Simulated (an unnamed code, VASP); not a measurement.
**Cd: VASP beside the unnamed code**

Contents of INCAR:

```
SYSTEM = Cd
  PREC = Accurate
  ENCUT = 630
  EDIFF = 1E-6
  ISMEAR = 0
  SIGMA = 0.1
  LREAL = .FALSE.
  LASPH = .TRUE.
  NELM = 120
  ALGO = Normal
  ISIF = 2
  LWAVE = .FALSE.
  LCHARG = .FALSE.
  GGA = PE
  NBANDS = 27
  GGA_COMPAT = .FALSE.
```

The input KPOINTS:

```
Automatic mesh
0
G
  18 18 8
  0 0 0
```

The input POSCAR:

```
Cd
1.0
    2.8700245067      0.0000000000      0.0000000000
   -1.4350122533      2.4855141322      0.0000000000
    0.0000000000      0.0000000000      5.4966458190
Cd
2
Direct
    0.3333333333      0.6666666667      0.2500000000
    0.6666666667      0.3333333333      0.7500000000
```

Input for the unnamed code:

```yaml
crystal:
  lattice:
    - [2.8700245067, 0.0, 0.0]
    - [-1.4350122533, 2.4855141322, 0.0]
    - [0.0, 0.0, 5.496645819]
  atoms:
    - { symbol: Cd, position: [0.3333333333, 0.6666666667, 0.25] }
    - { symbol: Cd, position: [0.6666666667, 0.3333333333, 0.75] }
basis:
  ecutwfc: 420
kpoints:
  mp_grid: { grid: [18, 18, 8] }
hamiltonian:
  xc: pbe
scf:
  occupations: { method: gaussian, width: 0.1 }
output:
  forces: true
  stress: true
  eigenvalues: true
```

Alike in both runs: task single point; functional PBE; k mesh 18 × 18 × 8; occupations gaussian, width 0.1 eV; no spin polarisation.

|  | VASP | unnamed code |
| --- | --- | --- |
| version | VASP 6.6.1 | unnamed code |
| potentials or method | VASP PAW PBE potentials, release 64 (Cd_sv_GW) | scalar-relativistic, plane waves, PAW |
| plane-wave cutoff (eV) | 630 | 420 |
| valence electrons in the cell | 40 | 40 |

|  | VASP | unnamed code | unnamed code less VASP |
| --- | --- | --- | --- |
| gap on the k mesh at the Fermi level (eV) | none | none | - |
| pressure (GPa) | 10.8 | 11.1 | +0.27 |
| traceless stress, the component that is largest in VASP (GPa) | -2.92 | -2.93 | -0.010 |

A gap of «none» marks a metal or a gap that the smearing closes.

Time and hardware:

|  | VASP | unnamed code |
| --- | --- | --- |
| wall time | not given | 17 s |
| run on | 1 core | 1 thread |
| processor | Intel Xeon 6975P-C (Granite Rapids) | not recorded |
| launch command | `mpirun -np 1 vasp_std > vasp.out` | `dft run input.yaml --threads 1 --pin off --max-ram 1331MiB --backend cpu --events-out ev --progress --plain --runs-dir out` |

Each time is that of a single run on a shared host, so it is rough. A time includes anything else that the run computed. The unnamed code was a development build.
